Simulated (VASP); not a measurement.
Wanted: the native input for a VASP 6.6.1 run.

```yaml
Task: single point
Functional: LDA
Potentials_or_basis: VASP PAW LDA potentials, release 64 (Zn, P, Ca_sv, Y_sv, K_sv, S)
Cutoff: 400 eV
k_mesh: 2 × 4 × 2
Occupations: fermi-dirac, width 0.1 eV
Spin: no spin polarisation
Dipole_correction: no
Further_INCAR_settings: ALGO = Normal; EDIFF = 1e-06; NBANDS = 48
```

The structure of KCaYZn2P2S2 (an interface model) lies in POSCAR:

```
KCaYZn2P2S2
1.0
    7.7980190000      0.0143270000     -0.0258250000
    0.0074580000      4.0876060000     -0.0145190000
   -0.0244270000     -0.0263830000      7.4128310000
Zn P Ca Y K S
2 2 1 1 1 2
Direct
    0.1511777964      0.4093356305      0.1178676960
    0.9144312109      0.8610166268      0.1811691493
    0.8449931797      0.3478156676      0.1506889722
    0.2788580512      0.9019376593      0.1042711944
    0.5156306940      0.2871758323      0.2680929416
    0.3095761274      0.8235190701      0.7579042982
    0.8327916081      0.9865335569      0.8008904188
    0.1436488593      0.3064989528      0.5979613983
    0.5784861206      0.4330023499      0.6497355956
```

One way to write it, as run:

INCAR

```
SYSTEM = KCaYZn2P2S2
ALGO = Normal ; EDIFF = 1E-6
ENCUT = 400 ; GGA = CA
GGA_COMPAT = .FALSE. ; ISIF = 2
ISMEAR = -1 ; LASPH = .TRUE.
LCHARG = .FALSE. ; LREAL = .FALSE.
LWAVE = .FALSE. ; NBANDS = 48
NELM = 120 ; PREC = Accurate
SIGMA = 0.1
```

KPOINTS

```
k-points
0
G
  2 4 2
  0 0 0
```

Potentials or basis: VASP PAW LDA potentials, release 64 (Zn, P, Ca_sv, Y_sv, K_sv, S).

Launch:

```console
$ cat potpaw_LDA.64/Zn/POTCAR potpaw_LDA.64/P/POTCAR potpaw_LDA.64/Ca_sv/POTCAR potpaw_LDA.64/Y_sv/POTCAR potpaw_LDA.64/K_sv/POTCAR potpaw_LDA.64/S/POTCAR > POTCAR
$ mpirun -np 1 vasp_std > vasp.out
```

It gave:

```
Pressure               : -0.9 GPa
Largest force          : 2.975 eV/Å
Band gap on the k mesh : 0.59 eV
```

Caveat: the k points lie up to 0.42 Å⁻¹ apart.

Run time: 4 min on 1 thread of Intel(R) Xeon(R) Processor (Emerald Rapids), on a shared host, peak memory 0.29 GiB.
